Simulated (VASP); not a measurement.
Runs of VASP 6.6.1 on Cr. The structure is that of space group Im-3m (No. 229), or close to it. The cells are those of the table. 

```csv
level,spin,U,cell,k mesh,cutoff (eV),smearing,k mesh for the DOS,second try,occupations for the DOS,gap on the mesh (eV),pressure (GPa),moment (μB)
PBE,"collinear, ferromagnetic start",-,"a = 2.571 Å, angles 109.5°, 1 atom",12 × 12 × 12,500,fermi-dirac 0.05 eV,-,-,-,none,-25.2,0.00
PBE,off,-,"a = 2.571 Å, angles 109.5°, 1 atom",12 × 12 × 12,500,fermi-dirac 0.05 eV,-,-,-,none,-25.2,-
PBEsol+D3(BJ),"collinear, zero start",-,"a = 2.536 Å, angles 109.5°, 1 atom","12 × 12 × 12, shifted",500,methfessel-paxton 0.01 eV,-,-,-,none,-32.0,0.00
PBE+D3(BJ)+U,"non-collinear, typed start",Cr d U = 5.0 eV,"a = 2.571 Å, angles 109.5°, 1 atom",9 × 9 × 9,400,gaussian 0.1 eV,14 × 14 × 14,not_converged,tetrahedron,-,-,(a)
```

Alike in all rows: task single point; potentials or basis VASP PAW PBE potentials, release 64 (Cr_pv).

**Question.** Estimate the missing entries.

**Answer.** (a) 3.98.

Caveats: the cell stands under tension (at least some runs); an empty level that is flat over the whole mesh can mark a ghost state of the potentials, or a narrow d or f band (at least some runs); the moments typed at the start vanished in this run (at least some runs); no moment was typed at the start, so none could form (at least some runs); the PAW data sets were made with another functional, which shifts forces and pressure a little (at least some runs); three body term missing (at least some runs); the U is typed as a test and isn't derived for this compound (at least some runs).

A gap of «none» marks levels without a gap at the run's occupations.

Time and hardware: 4 timed runs behind this needed 7.8 to 65 s of wall time each, on 1 to 4 MPI ranks of various AMD EPYC and Intel Xeon processors. Among them: PBE single point (2 runs), 7.8 to 19 s each on one MPI rank; PBEsol+D3(BJ) single point, 16 s on one MPI rank. Launch command of the longest: `mpirun -np 4 vasp_ncl > vasp.out`. This isn't a like-for-like benchmark. The machines were shared, so the times are rough.
